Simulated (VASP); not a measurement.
Crystal: NiNF3.

```
CELL_PARAMETERS angstrom
3.93000 0.00000 0.00000
0.00000 3.93000 0.00000
0.00000 0.00000 3.93000
ATOMIC_POSITIONS crystal
Ni 0.00000 0.00000 0.00000
N 0.50000 0.50000 0.50000
F 0.50000 0.50000 0.00000
F 0.00000 0.50000 0.50000
F 0.50000 0.00000 0.50000
```

```yaml
Program: VASP 6.6.1
Task: relaxation of cell and atoms
Functional: r2SCAN
Potentials_or_basis: VASP PAW PBE potentials, release 64 (Ni, N, F)
Cutoff: 600 eV
k_mesh: 6 × 6 × 6
Occupations: methfessel-paxton, width 0.1 eV
Spin: collinear spin, ferromagnetic start
Starting_moments: "[1.5, 0.0, 0.0, 0.0, 0.0] μB"
```

At the start: pressure -11.2 GPa; volume 12.14 Å³/atom.

Q: How do energy, volume and symmetry change on relaxing?

A: Over 3 steps the energy falls by 69.2 meV/atom and the volume is 10.45 Å³/atom (-13.9 %); space group Pm-3m (No. 221, to 0.1 Å) before and after; moment 1.38 μB per cell.

The path:
```
step  energy change (eV)  largest force (eV/Å)  pressure (GPa)  volume (Å³)
   1              0.0000                0.0000          -11.25        60.70
   2             -0.3348                0.0000           -2.54        53.52
   3             -0.3458                0.0000           -0.30        52.24
```

Final structure:
```cif
data_structure
_symmetry_space_group_name_H-M 'P 1'
_symmetry_Int_Tables_number 1
_cell_length_a 3.7383
_cell_length_b 3.7383
_cell_length_c 3.7383
_cell_angle_alpha 90.000
_cell_angle_beta 90.000
_cell_angle_gamma 90.000
_cell_volume 52.24
loop_
_atom_site_label
_atom_site_type_symbol
_atom_site_fract_x
_atom_site_fract_y
_atom_site_fract_z
_atom_site_occupancy
Ni1 Ni 0.00000 0.00000 0.00000 1
N1 N 0.50000 0.50000 0.50000 1
F1 F 0.50000 0.50000 0.00000 1
F2 F 0.00000 0.50000 0.50000 1
F3 F 0.50000 0.00000 0.50000 1
```

Caveat: the PAW data sets were made with another functional, which shifts forces and pressure a little; a cell with one magnetic atom can't hold antiferromagnetic order, which such compounds often take.

Timing: the r2SCAN cell relaxation behind this (5 atoms in its input) took 22 min (wall time) on one MPI rank of Intel Xeon 8259CL. The command was `mpirun -np 1 vasp_std > vasp.out`. The host was shared with other jobs.
